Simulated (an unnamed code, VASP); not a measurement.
**P: VASP beside the unnamed code**

The input POSCAR:

```
P
1.0
    4.2729048574      0.0000000000      0.0000000000
    0.0000000000      4.2729048574      0.0000000000
    0.0000000000      0.0000000000      4.4436700000
P
1
Direct
    0.0000000000      0.0000000000      0.0000000000
```

Contents of INCAR.step1:

```
ALGO = Normal ; EDIFF = 1E-4
ENCUT = 520 ; GGA = PE
ISMEAR = 0 ; LASPH = T
LCHARG = F ; LREAL = F
LWAVE = T ; NBANDS = 8
NELM = 60 ; PREC = Accurate
SIGMA = 0.15
```

INCAR.step2

```
ALGO = Normal ; EDIFF = 1E-7
ENCUT = 520 ; ISIF = 2
ISMEAR = 0 ; ISTART = 1
LASPH = T ; LCHARG = T
LELF = T ; LMIXTAU = T
LREAL = F ; LVHAR = T
LWAVE = F ; METAGGA = R2SCAN
NBANDS = 8 ; NELM = 60
PREC = Accurate ; SIGMA = 0.15
```

The input KPOINTS:

```
k-points
0
Gamma
  12 12 12
```

Input for the unnamed code:

```yaml
crystal:
  lattice:
    - [4.2729048574, 0.0, 0.0]
    - [0.0, 4.2729048574, 0.0]
    - [0.0, 0.0, 4.44367]
  atoms:
    - { symbol: P, position: [0.0, 0.0, 0.0] }
basis:
  ecutwfc: 500
kpoints:
  mp_grid: { grid: [12, 12, 12] }
hamiltonian:
  xc: r2scan
scf:
  occupations: { method: gaussian, width: 0.15 }
output:
  forces: true
  stress: true
  eigenvalues: true
```

Change from the starting cell: strain +0.000 along x and y, +0.015 along z, atoms carried along.

Alike in both runs: task single point; functional r2SCAN; k mesh 12 × 12 × 12; occupations gaussian, width 0.15 eV; no spin polarisation.

```csv
,VASP,unnamed code
version,VASP 6.6.1,unnamed code
potentials or method,"VASP PAW PBE potentials, release 64 (P)","scalar-relativistic, plane waves, PAW"
plane-wave cutoff (eV),520,500
valence electrons in the cell,5,5
```

```csv
,VASP,unnamed code,unnamed code less VASP
gap on the k mesh at the Fermi level (eV),none,none,-
pressure (GPa),-3.8,-3.8,0.00
"traceless stress, the component that is largest in VASP (GPa)",0.43,0.43,+0.001
```

VASP's potentials were made for PBE, not for r2SCAN. A gap of «none» marks a metal or a gap that the smearing closes.

Run times:

- unnamed code: 14 s of wall time on 1 thread of an Intel Xeon Platinum 8259CL (Skylake/Cascade Lake), started by `dft run input.yaml --threads 1 --pin off --max-ram 2560MiB --backend cpu --events-out ev --progress --plain --runs-dir out`.

Each run was timed once on a shared host, so it is rough. A run may also have computed things that aren't shown. The unnamed code was a development build. These times show the scale of the cost.
